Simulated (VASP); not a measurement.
Input of a VASP 6.6.1 run:

File POSCAR:

```
TlAgS2
1.0
    4.0539599834      0.0000000000      0.0000000000
    0.0000000000      4.0539599834      0.0000000000
    0.0000000000      0.0000000000      5.8798070398
Ag S Tl
1 2 1
Direct
    0.0000000000      0.0000000000      0.0000000000
    0.0000000000      0.5000000000      0.2445828485
    0.5000000000      0.0000000000      0.7554171515
    0.5000000000      0.5000000000      0.5000000000
```

File INCAR.step1:

```
  PREC = Accurate
  ENCUT = 520
  ISMEAR = -1
  SIGMA = 0.02
  LREAL = False
  LASPH = True
  NELM = 60
  NBANDS = 26
  GGA = PE
  ALGO = Normal
  EDIFF = 1E-4
  LWAVE = True
  LCHARG = False
```

File INCAR.step2:

```
  PREC = Accurate
  ENCUT = 520
  EDIFF = 1E-6
  ISMEAR = -1
  SIGMA = 0.02
  LREAL = False
  LASPH = True
  NELM = 60
  ALGO = Normal
  ISIF = 2
  LWAVE = False
  LCHARG = True
  METAGGA = R2SCAN
  LMIXTAU = True
  LELF = True
  LVHAR = True
  NBANDS = 26
  ISTART = 1
```

KPOINTS

```
Automatic mesh
0
Gamma
  6 6 4
```

Potentials or basis: VASP PAW PBE potentials, release 64 (Ag, S, Tl_d).

Command:

```bash
$ cat potpaw_PBE.64/Ag/POTCAR potpaw_PBE.64/S/POTCAR potpaw_PBE.64/Tl_d/POTCAR > POTCAR
$ cp INCAR.step1 INCAR
$ mpirun -np 1 vasp_std > vasp.out
$ cp INCAR.step2 INCAR
$ mpirun -np 1 vasp_std > vasp.out
```

**Question.** What does it give for the pressure?

**Answer.** 3.8 GPa.

**Question.** Estimate the largest force.

**Answer.** 0.133 eV/Å.

**Question.** What does it give for the band gap on the k mesh?

**Answer.** Zero (filled and empty bands touch).

Forces on the atoms (eV/Å):
```
Ag   0.000  0.000  0.000
S    0.000  0.000 -0.133
S    0.000  0.000  0.133
Tl   0.000  0.000  0.000
```

Caveat: the cell stands under pressure; the PAW data sets were made with another functional, which shifts forces and pressure a little; spin-orbit coupling is left out, which moves the levels of the heavy elements.

Cost: the r2SCAN single point behind this (4 atoms in its input) took 6.8 min on one MPI rank of Intel Xeon 8259CL. The host was shared with other jobs.
